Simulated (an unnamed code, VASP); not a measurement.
**One calculation of AlP, two programs**

INCAR

```
SYSTEM = AlP
  PREC = Accurate
  ENCUT = 500
  EDIFF = 1E-6
  ISMEAR = 0
  SIGMA = 0.1
  LREAL = .FALSE.
  LASPH = .TRUE.
  NELM = 120
  ALGO = Normal
  ISIF = 2
  LWAVE = .FALSE.
  LCHARG = .TRUE.
  LELF = .TRUE.
  LVHAR = .TRUE.
  NBANDS = 11
  GGA_COMPAT = .FALSE.
```

KPOINTS

```
Automatic mesh
0
G
  6 6 6
  0 0 0
```

The input POSCAR:

```
AlP
1.0
    0.0000000000      2.7364837100      2.7364837100
    2.7364837100      0.0000000000      2.7364837100
    2.7364837100      2.7364837100      0.0000000000
Al P
1 1
Direct
    0.0000000000      0.0000000000      0.0000000000
    0.2500000000      0.2500000000      0.2500000000
```

Input for the unnamed code:

```yaml
crystal:
  lattice:
    - [0.0, 2.73648371, 2.73648371]
    - [2.73648371, 0.0, 2.73648371]
    - [2.73648371, 2.73648371, 0.0]
  atoms:
    - { symbol: Al, position: [0.0, 0.0, 0.0] }
    - { symbol: P, position: [0.25, 0.25, 0.25] }
basis:
  ecutwfc: 420
kpoints:
  mp_grid: { grid: [6, 6, 6] }
hamiltonian:
  xc: lda
  pseudopotentials: { kind: paw, paw: { folder: soft_1 } }
scf:
  occupations: { method: gaussian, width: 0.1 }
output:
  forces: true
  stress: true
  eigenvalues: true
```

Alike in both runs: task single point; functional LDA; k mesh 6 × 6 × 6; occupations gaussian, width 0.1 eV; no spin polarisation.

|  | VASP | unnamed code |
| --- | --- | --- |
| version | VASP 6.6.1 | unnamed code |
| potentials or method | VASP PAW LDA potentials, release 64 (Al, P), cutoff 500 eV | scalar-relativistic, plane waves, PAW |
| valence electrons in the cell | 8 | 8 |

VASP gave:

* gap on the k mesh at the Fermi level (eV): 1.45
* least direct gap on the mesh (eV): 3.06
* pressure (GPa): -1.8

Q: Which values does the unnamed code return?

A: gap on the k mesh at the Fermi level (eV): 1.46; least direct gap on the mesh (eV): 3.04; pressure (GPa): -1.8.

LDA's correlation is that of Perdew and Zunger in VASP and of Perdew and Wang (1992) in the unnamed code.

How long it took:

|  | unnamed code | VASP |
| --- | --- | --- |
| wall time | 0.68 s | not given |
| run on | 2 threads | 1 core |
| processor | AMD EPYC 7R43 (Zen 3) | Intel Xeon Platinum 8259CL (Skylake/Cascade Lake) |
| launch command | `dft run input.yaml --threads 2 --pin off --max-ram 5120MiB --backend cpu --events-out ev --progress --plain --runs-dir out` | `mpirun -np 1 vasp_std > vasp.out` |

Each time is that of a single run on a shared host, so it is rough. A time includes anything else that the run computed. The unnamed code was a development build. These times show the scale of the cost.
